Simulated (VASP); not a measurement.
Wanted: the native input for a VASP 6.6.1 run.

| Quantity | Value |
| --- | --- |
| Task | single point |
| Functional | PBEsol |
| Potentials or basis | VASP PAW PBE potentials, release 64 (Al, In_d, N) |
| Cutoff | 520 eV |
| k mesh | 4 × 4 × 1 |
| Occupations | fermi-dirac, width 0.05 eV |
| Spin | no spin polarisation |
| Dipole correction | no |
| Further INCAR settings | ALGO = Normal; EDIFF = 1e-06; NBANDS = 41 |

The structure of AlIn3N4 lies in POSCAR:

```
AlIn3N4
1.0
    3.5369290000      0.0000000000      0.0000000000
   -1.7684650000      3.0630700000      0.0000000000
    0.0000000000      0.0000000000     10.7288780000
Al In N
1 3 4
Direct
    0.7097820000      0.3546760000      0.2034230000
    0.6626520000      0.3105330000      0.6976490000
    0.2928300000      0.6488920000      0.4330810000
    0.3141610000      0.7113820000      0.9467590000
    0.3373390000      0.7092130000      0.1560370000
    0.3748190000      0.7118290000      0.6376380000
    0.6358730000      0.3049320000      0.3660850000
    0.6660860000      0.3984890000      0.9029540000
```

These files were run (other wordings do the same):

INCAR

```
SYSTEM = AlIn3N4
ALGO = Normal
EDIFF = 1E-6
ENCUT = 520
GGA = PS
GGA_COMPAT = .FALSE.
ISIF = 2
ISMEAR = -1
LASPH = .TRUE.
LCHARG = .FALSE.
LREAL = .FALSE.
LWAVE = .FALSE.
NBANDS = 41
NELM = 120
PREC = Accurate
SIGMA = 0.05
```

KPOINTS

```
k-points
0
G
  4 4 1
  0 0 0
```

Potentials or basis: VASP PAW PBE potentials, release 64 (Al, In_d, N).

Launch:

```bash
$ cat potpaw_PBE.64/Al/POTCAR potpaw_PBE.64/In_d/POTCAR potpaw_PBE.64/N/POTCAR > POTCAR
$ mpirun -np 1 vasp_std > vasp.out
```

It gave:

The pressure is -0.5 GPa, the largest force is 3.441 eV/Å and the band gap on the k mesh is 0.25 eV.

Caveat: the k points lie up to 0.59 Å⁻¹ apart; semilocal functionals underestimate gaps, and a narrow one can read as zero; the PAW data sets were made with another functional, which shifts forces and pressure a little; spin-orbit coupling is left out, which moves the levels of the heavy elements.

It took 110 s on 1 thread of Intel Xeon 8259CL, on a shared host, peak memory 0.25 GiB.
